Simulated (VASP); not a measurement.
# BaS (Fm-3m) in VASP: settings compared, part 2 of 2

VASP 6.6.1. Earlier steps stand in the parts before.

## Step 4: Vibrations by perturbation theory, PBE

The input, INCAR:

```
SYSTEM = BaS
PREC     = Accurate       ! precision mode
ENCUT    = 520            ! plane-wave cutoff, eV
EDIFF    = 1E-8           ! SCF threshold, eV
ISMEAR   = -1             ! smearing method
SIGMA    = 0.05           ! smearing width, eV
LREAL    = .False.        ! projectors in reciprocal space
LASPH    = .True.         ! aspherical terms in the spheres
NELM     = 100            ! most SCF steps
ALGO     = Normal         ! electronic algorithm
ISIF     = 2              ! what is computed and relaxed
LWAVE    = .False.        ! write WAVECAR
LCHARG   = .False.        ! write CHGCAR
GGA      = PE             ! functional
IBRION   = 8              ! ionic algorithm
NSW      = 1              ! ionic steps
```

The input, KPOINTS:

```
regular mesh
0
Gamma
  5 5 5
  0 0 0
```

The input, POSCAR:

```
BaS
1.0
    0.0000000000      3.1937500000      3.1937500000
    3.1937500000      0.0000000000      3.1937500000
    3.1937500000      3.1937500000      0.0000000000
Ba S
1 1
Direct
    0.0000000000      0.0000000000      0.0000000000
    0.5000000000      0.5000000000      0.5000000000
```

Potentials or basis: VASP PAW PBE potentials, release 64 (Ba_sv, S).

Run with:

```sh
$ cat potpaw_PBE.64/Ba_sv/POTCAR potpaw_PBE.64/S/POTCAR > POTCAR
$ mpirun -np 1 vasp_std > vasp.out
```

OUTCAR:

```text
SYSTEM = BaS
   PREC = Accurate
   ENCUT = 520
   EDIFF = 1E-8
   ISMEAR = -1
   LREAL = .False.
   LASPH = .True.
   NELM = 100
   ISIF = 2
   GGA = PE
   IBRION = 8
   NSW = 1

 ion  position               nearest neighbor table
   1  0.000  0.000  0.000-   2 3.19   2 3.19   2 3.19   2 3.19   2 3.19   2 3.19
   2  0.500  0.500  0.500-   1 3.19   1 3.19   1 3.19   1 3.19   1 3.19   1 3.19

  LATTYP: Found a face centered cubic cell.
 ALAT       =     6.3875000000

  Lattice vectors:

 A1 = (   0.0000000000,   3.1937500000,   3.1937500000)
 A2 = (   3.1937500000,   0.0000000000,   3.1937500000)
 A3 = (   3.1937500000,   3.1937500000,   0.0000000000)

Analysis of symmetry for initial positions (statically):
=====================================================================
 Subroutine PRICEL returns:
 Original cell was already a primitive cell.

 Routine SETGRP: Setting up the symmetry group for a
 face centered cubic supercell.

 Subroutine GETGRP returns: Found 48 space group operations
 (whereof 48 operations were pure point group operations)
 out of a pool of 48 trial point group operations.

The static configuration has the point symmetry O_h .

Analysis of symmetry for dynamics (positions and initial velocities):
=====================================================================
 Subroutine PRICEL returns:
 Original cell was already a primitive cell.

 Routine SETGRP: Setting up the symmetry group for a
 face centered cubic supercell.

 Subroutine GETGRP returns: Found 48 space group operations
 (whereof 48 operations were pure point group operations)
 out of a pool of 48 trial point group operations.

The dynamic configuration has the point symmetry O_h .

 Subroutine INISYM returns: Found 48 space group operations
 (whereof 48 operations are pure point group operations),
 and found     1 'primitive' translations

----------------------------------------------------------------------------------------

                                     Primitive cell

  volume of cell :      65.1527

  direct lattice vectors                    reciprocal lattice vectors
     0.000000000  3.193750000  3.193750000    -0.156555773  0.156555773  0.156555773
     3.193750000  0.000000000  3.193750000     0.156555773 -0.156555773  0.156555773
     3.193750000  3.193750000  0.000000000     0.156555773  0.156555773 -0.156555773

  length of vectors
     4.516644565  4.516644565  4.516644565     0.271162553  0.271162553  0.271162553

  position of ions in fractional coordinates (direct lattice)
     0.000000000  0.000000000  0.000000000
     0.500000000  0.500000000  0.500000000

  ion indices of the primitive-cell ions
   primitive index   ion index
                 1           1
                 2           2

[... 124 lines left out ...]
     10       5.3226      0.00000
     11       5.3226      0.00000
     12       5.3226      0.00000
[... 123 lines left out ...]
      1     -24.5662      2.00000
      2     -10.3852      2.00000
      3      -9.9504      2.00000
      4      -9.8809      2.00000
      5      -8.2048      2.00000
      6       0.2918      2.00000
      7       0.7228      2.00000
      8       1.0124      2.00000
      9       5.1565      0.00000
     10       6.6543      0.00000
     11       7.6235      0.00000
     12       8.5450      0.00000

------------------------ aborting loop because EDIFF is reached ----------------------------------------

  FORCE on cell =-STRESS in cart. coord.  units (eV):
  Direction    XX          YY          ZZ          XY          YZ          ZX
  --------------------------------------------------------------------------------------
  -------------------------------------------------------------------------------------
  Total        0.5846555      0.5846555      0.5846555      0.0000000      0.0000000      0.0000000
  in kB       14.3773180     14.3773180     14.3773180      0.0000000      0.0000000      0.0000000
  external PRESSURE =      14.3773180 kB  Pullay stress =       0.0000000 kB

 VOLUME and BASIS-vectors are now :
 -----------------------------------------------------------------------------
  energy-cutoff  :      520.00
  volume of cell :       65.15
      direct lattice vectors                 reciprocal lattice vectors
     0.000000000  3.193750000  3.193750000    -0.156555773  0.156555773  0.156555773
     3.193750000  0.000000000  3.193750000     0.156555773 -0.156555773  0.156555773
     3.193750000  3.193750000  0.000000000     0.156555773  0.156555773 -0.156555773

 POSITION                                       TOTAL-FORCE (eV/Angst)
 -----------------------------------------------------------------------------------
      0.00000      0.00000      0.00000         0.000000      0.000000      0.000000
      3.19375      3.19375      3.19375        -0.000000     -0.000000     -0.000000
 -----------------------------------------------------------------------------------
    total drift:                                0.000000      0.000000      0.000000

  FREE ENERGIE OF THE ION-ELECTRON SYSTEM (eV)
  ---------------------------------------------------
  free  energy   TOTEN  =       -10.1838363904 eV

  energy  without entropy=      -10.1838363904  energy(sigma->0) =      -10.18383639

[... ionic steps 2 to 3 ...]

--------------------------------------- Ionic step        4  -------------------------------------------

------------------------ aborting loop because EDIFF is reached ----------------------------------------

[... ionic steps 5 to 6 ...]

--------------------------------------- Ionic step        7  -------------------------------------------

 Free energy of the ion-electron system (eV)
  ---------------------------------------------------
  ---------------------------------------------------
  free energy    TOTEN  =        -0.11227921 eV

  energy without entropy =       -0.11227921

------------------------ aborting loop because EDIFF is reached ----------------------------------------

 INTERNAL STRAIN TENSOR  FOR ION    2  DIRECTION 1   (eV/Angst):
 -----------------------------------------------------------------------------
    -0.01834  0.00000  0.00000
     0.00000  0.00378 -0.00000
     0.00000 -0.00000  0.00378

 INTERNAL STRAIN TENSOR FOR ION    2 for displacements in x,y,z  (eV/Angst):
          X           Y           Z          XY          YZ          ZX
  --------------------------------------------------------------------------------
  x     0.00000     0.00000     0.00000     0.00000     0.00000     0.00000
  y     0.00000     0.00000     0.00000     0.00000     0.00000     0.00000
  z     0.00000     0.00000     0.00000     0.00000     0.00000     0.00000

 SECOND DERIVATIVES (NOT SYMMETRIZED)
 ------------------------------------
               1X          1Y          1Z          2X          2Y          2Z
  1X    -2.085690    0.000000    0.000000    2.085690    0.000000    0.000000
  1Y     0.000000   -2.085690    0.000000    0.000000    2.085690    0.000000
  1Z     0.000000    0.000000   -2.085690    0.000000    0.000000    2.085690
  2X     2.090792    0.000000    0.000000   -2.090792    0.000000    0.000000
  2Y     0.000000    2.090792    0.000000    0.000000   -2.090792    0.000000
  2Z     0.000000    0.000000    2.090792    0.000000    0.000000   -2.090792

 Eigenvectors and eigenvalues of the dynamical matrix
 ----------------------------------------------------

   1 f  =    4.432546 THz    27.850508 2PiTHz  147.853819 cm-1    18.331529 meV
             X         Y         Z           dx          dy          dz
      0.000000  0.000000  0.000000     0.000000    0.434655    0.000000
      3.193750  3.193750  3.193750     0.000000   -0.900597    0.000000
[... 21 lines left out ...]
   6 f/i=    0.002120 THz     0.013318 2PiTHz    0.070702 cm-1     0.008766 meV
             X         Y         Z           dx          dy          dz
      0.000000  0.000000  0.000000     0.000000    0.000000    0.900597
      3.193750  3.193750  3.193750     0.000000    0.000000    0.434655

--------------------------------------------------------------------------------------------------------

 ELASTIC MODULI CONTR FROM IONIC RELAXATION (kBar)
 Direction    XX          YY          ZZ          XY          YZ          ZX
 --------------------------------------------------------------------------------
 XX           0.0000      0.0000      0.0000      0.0000      0.0000      0.0000
 YY           0.0000      0.0000      0.0000      0.0000      0.0000      0.0000
 ZZ           0.0000      0.0000      0.0000      0.0000      0.0000      0.0000
 XY           0.0000      0.0000      0.0000      0.0000      0.0000      0.0000
 YZ           0.0000      0.0000      0.0000      0.0000      0.0000      0.0000
 ZX           0.0000      0.0000      0.0000      0.0000      0.0000      0.0000
 --------------------------------------------------------------------------------
```

Run time: 95 s. Hardware: 1 thread of Intel Xeon Platinum 8259CL at 2.50GHz (Skylake/Cascade Lake), shared host; peak memory 0.26 GiB.

Results:

- Highest phonon frequency at Γ, LO-TO splitting left out: 148 cm⁻¹

Phonon frequencies in cm⁻¹ (negative: imaginary):
```tsv
q point	frequencies
(0.000, 0.000, 0.000)	0 0 0 148 148 148
```

Caveat: the cell wasn't relaxed at this level first, which shifts response properties; spin-orbit coupling is left out, which moves the levels of the heavy elements.

## Step 5: Vibrations by perturbation theory, PBEsol

The input, INCAR:

```
SYSTEM = BaS
ALGO     = Normal         ! electronic algorithm
EDIFF    = 1E-8           ! SCF threshold, eV
ENCUT    = 520            ! plane-wave cutoff, eV
GGA      = PS             ! functional
IBRION   = 8              ! ionic algorithm
ISIF     = 2              ! what is computed and relaxed
ISMEAR   = -1             ! smearing method
LASPH    = .True.         ! aspherical terms in the spheres
LCHARG   = .False.        ! write CHGCAR
LREAL    = .False.        ! projectors in reciprocal space
LWAVE    = .False.        ! write WAVECAR
NBANDS   = 15             ! bands
NELM     = 60             ! most SCF steps
NSW      = 1              ! ionic steps
PREC     = Accurate       ! precision mode
SIGMA    = 0.05           ! smearing width, eV
```

The input, KPOINTS:

```
k-points
0
Gamma
  5 5 5
  0 0 0
```

POSCAR is that of step 4.

Potentials or basis: VASP PAW PBE potentials, release 64 (Ba_sv, S).

Run with:

```sh
$ cat potpaw_PBE.64/Ba_sv/POTCAR potpaw_PBE.64/S/POTCAR > POTCAR
$ mpirun -np 1 vasp_std > vasp.out
```

OUTCAR:

```text
SYSTEM = BaS
   EDIFF = 1E-8
   ENCUT = 520
   GGA = PS
   IBRION = 8
   ISIF = 2
   ISMEAR = -1
   LASPH = .True.
   LREAL = .False.
   NELM = 60
   NSW = 1
   PREC = Accurate

 ion  position               nearest neighbor table
   1  0.000  0.000  0.000-   2 3.19   2 3.19   2 3.19   2 3.19   2 3.19   2 3.19
   2  0.500  0.500  0.500-   1 3.19   1 3.19   1 3.19   1 3.19   1 3.19   1 3.19

  LATTYP: Found a face centered cubic cell.
 ALAT       =     6.3875000000

  Lattice vectors:

 A1 = (   0.0000000000,   3.1937500000,   3.1937500000)
 A2 = (   3.1937500000,   0.0000000000,   3.1937500000)
 A3 = (   3.1937500000,   3.1937500000,   0.0000000000)

Analysis of symmetry for initial positions (statically):
=====================================================================
 Subroutine PRICEL returns:
[... 392 lines left out ...]
  energy without entropy =       -0.11148047

------------------------ aborting loop because EDIFF is reached ----------------------------------------

 INTERNAL STRAIN TENSOR  FOR ION    2  DIRECTION 1   (eV/Angst):
 -----------------------------------------------------------------------------
    -0.01864  0.00000  0.00000
     0.00000  0.00378 -0.00000
     0.00000 -0.00000  0.00378

 INTERNAL STRAIN TENSOR FOR ION    2 for displacements in x,y,z  (eV/Angst):
          X           Y           Z          XY          YZ          ZX
  --------------------------------------------------------------------------------
  x     0.00000     0.00000     0.00000     0.00000     0.00000     0.00000
  y     0.00000     0.00000     0.00000     0.00000     0.00000     0.00000
  z     0.00000     0.00000     0.00000     0.00000     0.00000     0.00000

 SECOND DERIVATIVES (NOT SYMMETRIZED)
 ------------------------------------
               1X          1Y          1Z          2X          2Y          2Z
  1X    -1.926612    0.000000    0.000000    1.926612    0.000000    0.000000
  1Y     0.000000   -1.926612    0.000000    0.000000    1.926612    0.000000
  1Z     0.000000    0.000000   -1.926612    0.000000    0.000000    1.926612
  2X     1.930393    0.000000    0.000000   -1.930393    0.000000    0.000000
  2Y     0.000000    1.930393    0.000000    0.000000   -1.930393    0.000000
  2Z     0.000000    0.000000    1.930393    0.000000    0.000000   -1.930393

 Eigenvectors and eigenvalues of the dynamical matrix
 ----------------------------------------------------

   1 f  =    4.259322 THz    26.762107 2PiTHz  142.075674 cm-1    17.615131 meV
             X         Y         Z           dx          dy          dz
      0.000000  0.000000  0.000000     0.000000    0.434740   -0.000000
      3.193750  3.193750  3.193750    -0.000000   -0.900556   -0.000000
[... 21 lines left out ...]
   6 f/i=    0.001635 THz     0.010270 2PiTHz    0.054521 cm-1     0.006760 meV
             X         Y         Z           dx          dy          dz
      0.000000  0.000000  0.000000     0.635699   -0.637536    0.020889
      3.193750  3.193750  3.193750     0.306881   -0.307768    0.010084

--------------------------------------------------------------------------------------------------------

 ELASTIC MODULI CONTR FROM IONIC RELAXATION (kBar)
 Direction    XX          YY          ZZ          XY          YZ          ZX
 --------------------------------------------------------------------------------
 XX           0.0000      0.0000      0.0000      0.0000      0.0000      0.0000
 YY           0.0000      0.0000      0.0000      0.0000      0.0000      0.0000
 ZZ           0.0000      0.0000      0.0000      0.0000      0.0000      0.0000
 XY           0.0000      0.0000      0.0000      0.0000      0.0000      0.0000
 YZ           0.0000      0.0000      0.0000      0.0000      0.0000      0.0000
 ZX           0.0000      0.0000      0.0000      0.0000      0.0000      0.0000
 --------------------------------------------------------------------------------
```

OSZICAR:

```text
N       E                     dE             d eps       ncg     rms          rms(c)
DAV:   1     0.855829918941E+02    0.85583E+02   -0.67264E+03   300   0.927E+02
DAV:   2    -0.619353335203E+01   -0.91777E+02   -0.83647E+02   450   0.169E+02
DAV:   3    -0.110769964933E+02   -0.48835E+01   -0.48496E+01   400   0.411E+01
[... 50 lines left out ...]
RMM:  14    -0.111479760244E+00   -0.52384E-06    0.13584E-06   938   0.958E-05    0.370E-04
RMM:  15    -0.111480154138E+00   -0.39389E-06    0.70788E-07   925   0.696E-05    0.165E-04
RMM:  16    -0.111480384985E+00   -0.23085E-06    0.56545E-07   960   0.409E-05    0.498E-05
RMM:  17    -0.111480460573E+00   -0.75588E-07    0.37371E-07  1015   0.150E-05    0.980E-06
RMM:  18    -0.111480471066E+00   -0.10494E-07    0.15761E-07   969   0.331E-06    0.339E-06
RMM:  19    -0.111480470672E+00    0.39490E-09    0.34873E-08   619   0.107E-06    0.985E-07
 Linear response finished
```

It took 96 s on 1 thread of Intel Xeon Platinum 8259CL at 2.50GHz (Skylake/Cascade Lake), shared host; peak memory 0.26 GiB.

What came out:

| Quantity | Value |
| --- | --- |
| Highest phonon frequency at Γ, LO-TO splitting left out | 142 cm⁻¹ |

Phonon frequencies in cm⁻¹ (negative: imaginary):
```csv
q point,frequencies
"(0.000, 0.000, 0.000)",0 0 0 142 142 142
```

Caveat: the PAW data sets were made with another functional, which shifts forces and pressure a little; spin-orbit coupling is left out, which moves the levels of the heavy elements.

## Step 6: Elastic constants, PBEsol

The input, INCAR:

```
ALGO = Normal ; EDIFF = 1E-8
ENCUT = 600 ; GGA = PS
IBRION = 6 ; ISIF = 3
ISMEAR = -1 ; LASPH = True
LCHARG = True ; LREAL = False
LWAVE = False ; NBANDS = 15
NELM = 100 ; NFREE = 2
NSW = 1 ; POTIM = 0.015
PREC = Accurate ; SIGMA = 0.05
```

The input, KPOINTS:

```
k-points
0
Gamma
  5 5 5
```

POSCAR is that of step 5.

Potentials or basis: VASP PAW PBE potentials, release 64 (Ba_sv, S).

Run with:

```sh
$ cat potpaw_PBE.64/Ba_sv/POTCAR potpaw_PBE.64/S/POTCAR > POTCAR
$ mpirun -np 1 vasp_std > vasp.out
```

It took 3.4 min on 1 thread of Intel Xeon Platinum 8488C (Sapphire Rapids), shared host; peak memory 0.26 GiB.

The run converged. Its results:

```
Elastic constants C11, C12, C44                         : 99, 16, 19 GPa
Voigt bulk modulus                                      : 44 GPa
Highest phonon frequency at Γ, LO-TO splitting left out : 142 cm⁻¹
```

Phonon frequencies in cm⁻¹ (negative: imaginary):
| q point | frequencies |
| --- | --- |
| (0.000, 0.000, 0.000) | 0 0 0 142 142 142 |

Elastic tensor in Voigt notation (GPa, in the Cartesian axes of the cell as first typed):
```
99 16 16  0  0  0
16 99 16  0  0  0
16 16 99  0  0  0
 0  0  0 19  0  0
 0  0  0  0 19  0
 0  0  0  0  0 19
```

Clamped-ion elastic tensor (GPa):
```
99 16 16  0  0  0
16 99 16  0  0  0
16 16 99  0  0  0
 0  0  0 19  0  0
 0  0  0  0 19  0
 0  0  0  0  0 19
```

Note on the elastic constants: the cell is under a tension of 0.51 GPa (a pressure of −0.51 GPa), the mean of the first three numbers on the first "in kB" line of OUTCAR. That line isn't among those quoted here. VASP's IBRION = 6 tables leave the pressure out of the nine constants of the upper-left block (C11, C12, …, C33). This is a convention, and it matters only for a stressed cell: the moduli and the test of stability need the slopes of stress against strain, which include it. So 0.51 GPa was taken from those nine, and the others, such as C44, are unchanged. That makes C11 99 GPa in place of 100.

Caveat: the PAW data sets were made with another functional, which shifts forces and pressure a little; spin-orbit coupling is left out, which moves the levels of the heavy elements.

## Step 7: Summary

```csv
task,level,spin,k mesh,cutoff (eV),smearing,ions in elastic constants,gap on the mesh (eV)
dielectric tensor,PBEsol,off,7 × 7 × 7,520,gaussian 0.01 eV,-,2.04
dielectric tensor,PBE,"collinear, zero start",7 × 7 × 7,520,gaussian 0.01 eV,-,2.17
vibrations by perturbation theory,PBE,off,5 × 5 × 5,520,fermi-dirac 0.05 eV,-,-
vibrations by perturbation theory,PBEsol,off,5 × 5 × 5,520,fermi-dirac 0.05 eV,-,-
elastic constants,PBEsol,off,5 × 5 × 5,600,fermi-dirac 0.05 eV,relaxed,-
```

Alike in all rows: potentials or basis VASP PAW PBE potentials, release 64 (Ba_sv, S); cell as given.

Caveats: spin-orbit coupling is left out, which moves the levels of the heavy elements; the PAW data sets were made with another functional, which shifts forces and pressure a little (some runs); the cell wasn't relaxed at this level first, which shifts response properties (some runs).

Absolute energies hang on the potentials; compare differences alone.
